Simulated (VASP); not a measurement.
A run of VASP 6.6.1 is set up as follows.

INCAR

```
SYSTEM = Br
  PREC = Accurate
  ENCUT = 520
  EDIFF = 1E-7
  ISMEAR = -1
  SIGMA = 0.03
  LREAL = .FALSE.
  LASPH = .TRUE.
  NELM = 80
  ALGO = Normal
  ISIF = 2
  LWAVE = .FALSE.
  LCHARG = .FALSE.
  GGA = PE
  NBANDS = 10
```

The input KPOINTS:

```
Automatic mesh
0
G
  16 16 16
  0 0 0
```

Contents of POSCAR:

```
Br
1.0
    0.0000000000      2.4003834514      2.4003834514
    2.4003834514      0.0000000000      2.4003834514
    2.4003834514      2.4003834514      0.0000000000
Br
1
Direct
    0.0000000000      0.0000000000      0.0000000000
```

Potentials or basis: VASP PAW PBE potentials, release 64 (Br).

Launch:

```bash
$ cat potpaw_PBE.64/Br/POTCAR > POTCAR
$ mpirun -np 1 vasp_std > vasp.out
```

(1) Estimate the pressure.

## Answers

(1) -1.2 GPa.

Caveat: an odd number of electrons without spin polarisation forces a metal; a magnetic or distorted state may lie lower.

The PBE single point behind this took 20 s of wall time on one MPI rank of Intel Xeon Platinum 8488C (Sapphire Rapids). The host was shared with other jobs.
